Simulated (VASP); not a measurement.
A run of VASP 6.6.1 is set up as follows.

The input INCAR:

```
SYSTEM = La4BrCl3O4
PREC = Accurate
ENCUT = 520
EDIFF = 1E-6
ISMEAR = 0
SIGMA = 0.05
LREAL = Auto
LASPH = .TRUE.
NELM = 80
ALGO = Normal
ISIF = 2
LWAVE = .FALSE.
LCHARG = .FALSE.
GGA = PS
NBANDS = 114
```

KPOINTS

```
regular mesh
0
G
  1 1 1
  0 0 0
```

File POSCAR:

```
La4BrCl3O4
1.0
    8.2226799767      0.0000000000      0.0000000000
    0.0000000000      8.2226799767      0.0000000000
    0.0000000000      0.0000000000      8.2226799767
Br Cl La O
2 6 8 8
Direct
    0.1364714543      0.1807212690      0.6235551202
    0.2991423209      0.5532238215      0.4769178911
    0.1115500101     -0.0025659372      1.0567941545
    0.8531452677      0.8726395069      0.3761392176
    0.7270294520      0.6112371125      1.0599523423
    0.0664305858      0.6826043203      0.8256176947
    0.7183674058      0.5546537241      0.6459481969
    0.5032134617      0.8953185482      0.6574006172
    0.5055000916      0.8324383068      0.2844192048
    0.5242989522      0.2298762672      0.1179258757
    0.4247262350      0.6150961214      0.8551500652
    0.7837141070      0.9520105548      0.8803064175
    0.9378329278      0.2134712592      0.2898346347
    0.9158172954      0.3598329712      0.8582521892
    0.0855999789      0.6624249971      0.1891988960
    0.5336482235      0.2398216929      0.5744005540
    0.6907268379      0.2962650717      0.3474738227
    0.8009516570      0.1891105075      0.0432549218
    0.3374190251      0.6747132155      0.1073237953
    0.7590254600      0.1653837058      0.7179487270
    0.4570289806      0.3573097105      0.8582526777
    0.4311896872      1.0814760254      0.3382897319
    1.0393604780      0.4126307831      0.1195663196
    0.5713064853      0.9578568968      0.0474032608
```

Potentials or basis: VASP PAW PBE potentials, release 64 (Br, Cl, La, O).

The run is started by

```console
$ cat potpaw_PBE.64/Br/POTCAR potpaw_PBE.64/Cl/POTCAR potpaw_PBE.64/La/POTCAR potpaw_PBE.64/O/POTCAR > POTCAR
$ mpirun -np 1 vasp_gam > vasp.out
```

(1) What does it give for the pressure?

(2) What does it give for the largest force?

Answers

(1) 0.0 GPa.

(2) 0.024 eV/Å.

Caveat: the k points lie up to 0.76 Å⁻¹ apart; the PAW data sets were made with another functional, which shifts forces and pressure a little.

Timing: the PBEsol single point behind this (24 atoms in its input) took 3.2 min on one MPI rank of Intel Xeon 6975P-C (Granite Rapids). The host was shared with other jobs, which can slow a run.
